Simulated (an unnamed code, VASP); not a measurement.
# One calculation of Rb, two programs

INCAR

```
SYSTEM = Rb
PREC = Accurate ; ENCUT = 600
EDIFF = 1E-6 ; ISMEAR = 0
SIGMA = 0.1 ; LREAL = .FALSE.
LASPH = .TRUE. ; NELM = 100
ALGO = Fast ; ISIF = 3
LWAVE = .FALSE. ; LCHARG = .FALSE.
GGA = PE ; IBRION = 2
NSW = 100 ; EDIFFG = -0.005
```

KPOINTS

```
regular mesh
0
G
  10 10 6
  0 0 0
```

Contents of POSCAR:

```
Rb
1.0
    2.5381762600     -4.4447189800      0.0000000000
    2.5381762600      4.4447189800      0.0000000000
    0.0000000000      0.0000000000      8.4480028000
Rb
2
Direct
    0.8397112600      0.1602887400      0.7500000000
    0.1602887400      0.8397112600      0.2500000000
```

Input for the unnamed code:

```yaml
crystal:
  lattice:
    - [2.53817626, -4.44471898, 0.0]
    - [2.53817626, 4.44471898, 0.0]
    - [0.0, 0.0, 8.4480028]
  atoms:
    - { symbol: Rb, position: [0.83971126, 0.16028874, 0.75] }
    - { symbol: Rb, position: [0.16028874, 0.83971126, 0.25] }
basis:
  ecutwfc: 420
kpoints:
  mp_grid: { grid: [10, 10, 6] }
hamiltonian:
  xc: pbe
scf:
  occupations: { method: gaussian, width: 0.1 }
output:
  forces: true
  stress: true
  eigenvalues: true
relax:
  adjacent_minimum: "off"
  f_tol: 0.005
  max_steps: 80
  cell: { stress_tol: 0.05 }
```

Alike in both runs: task relaxation of cell and atoms; functional PBE; k mesh 10 × 10 × 6; occupations gaussian, width 0.1 eV; no spin polarisation.

```csv
,VASP,unnamed code
version,VASP 6.6.1,unnamed code
potentials or method,"VASP PAW PBE potentials, release 64 (Rb_sv)","scalar-relativistic, plane waves, PAW"
plane-wave cutoff (eV),600,420
valence electrons in the cell,18,18
```

The unnamed code gave:

- gap on the k mesh at the Fermi level, each at its own relaxed structure (eV): none
- relaxed volume (Å³/atom): 90.85
- relaxed length of the cell vector where the two differ most in proportion (Å): 5.070

**Question.** Which values does VASP return?

**Answer.** gap on the k mesh at the Fermi level, each at its own relaxed structure (eV): none; relaxed volume (Å³/atom): 91.29; relaxed length of the cell vector where the two differ most in proportion (Å): 5.093.

A gap of «none» marks a metal or a gap that the smearing closes.
